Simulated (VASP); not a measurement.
A run of VASP 6.6.1:

Contents of POSCAR:

```
Cl
1.0
    8.5266200000      0.0000000000      0.0000000000
    0.0000000000      8.5266200000      0.0000000000
    0.0000000000      0.0000000000      8.5266200000
Cl
24
Direct
    0.5654995766      0.3640598502      0.7898557693
    0.3545015493      0.4106081894      0.8981519054
    0.6677792607      0.9822063139      0.2479646097
    0.5524815226      0.8955248387      0.4328092492
    0.8447661559      0.5934004330      0.3064051172
    0.7312627982      0.6446516908      0.1039450568
   -0.1622448285      0.2232654909      0.1025728835
    0.0526586150      0.2543563569     -0.0019351161
    0.9168228442     -0.0879832806      0.4794279562
    0.8914552308      0.0784718916      0.6711334620
    0.6144404231      0.3266476048      0.4246817614
    0.4994945242      0.3335671110      0.2177298859
    0.3002127455     -0.0082330396      0.8387027920
    0.3937785430      0.0657822209      1.0429572328
    0.5384431346      0.7194175418      0.9071707195
    0.6588659985      0.9069947998      0.8247699557
   -0.1143595000      0.4302056383      0.6526970828
   -0.1019864847      0.5872315173      0.8130067952
    0.1837773936      0.7290227546      0.0428774825
    0.0285576231      0.8802901971      0.1009309668
    0.3075075470      0.6748395026      0.6179822720
    0.2229136516      0.6031815655      0.4084619697
    0.2126047602      0.1798954334      0.5442250270
    0.1132805262      0.2568778719      0.3563545696
```

Contents of INCAR.step1:

```
PREC = Accurate ; ENCUT = 440
ISMEAR = -1 ; SIGMA = 0.05
LREAL = False ; LASPH = True
NELM = 120 ; NBANDS = 102
GGA = PE ; ALGO = Normal
EDIFF = 1E-5 ; LWAVE = True
LCHARG = False ; GGA_COMPAT = False
```

File INCAR.step2:

```
PREC = Accurate ; ENCUT = 440
EDIFF = 1E-6 ; ISMEAR = -1
SIGMA = 0.05 ; LREAL = False
LASPH = True ; NELM = 120
ALGO = Normal ; ISIF = 2
LWAVE = False ; LCHARG = True
METAGGA = R2SCAN ; LMIXTAU = True
IVDW = 12 ; VDW_S6 = 1.0
VDW_S8 = 0.78981345 ; VDW_A1 = 0.49484001
VDW_A2 = 5.73083694 ; LELF = True
LVHAR = True ; NBANDS = 102
ISTART = 1 ; GGA_COMPAT = False
```

File KPOINTS:

```
Automatic mesh
0
Gamma
  1 1 1
```

Potentials or basis: VASP PAW PBE potentials, release 64 (Cl).

Launch:

```bash
$ cat potpaw_PBE.64/Cl/POTCAR > POTCAR
$ cp INCAR.step1 INCAR
$ mpirun -np 1 vasp_gam > vasp.out
$ cp INCAR.step2 INCAR
$ mpirun -np 1 vasp_gam > vasp.out
```

Hardware: 1 thread of Intel(R) Xeon(R) Processor (Emerald Rapids) (shared host).

Q: Estimate the wall time of this run.

A: Wall time 5.7 min on 1 thread of Intel(R) Xeon(R) Processor (Emerald Rapids), with other jobs on the host, peak memory 0.51 GiB. Counts: k points 1.
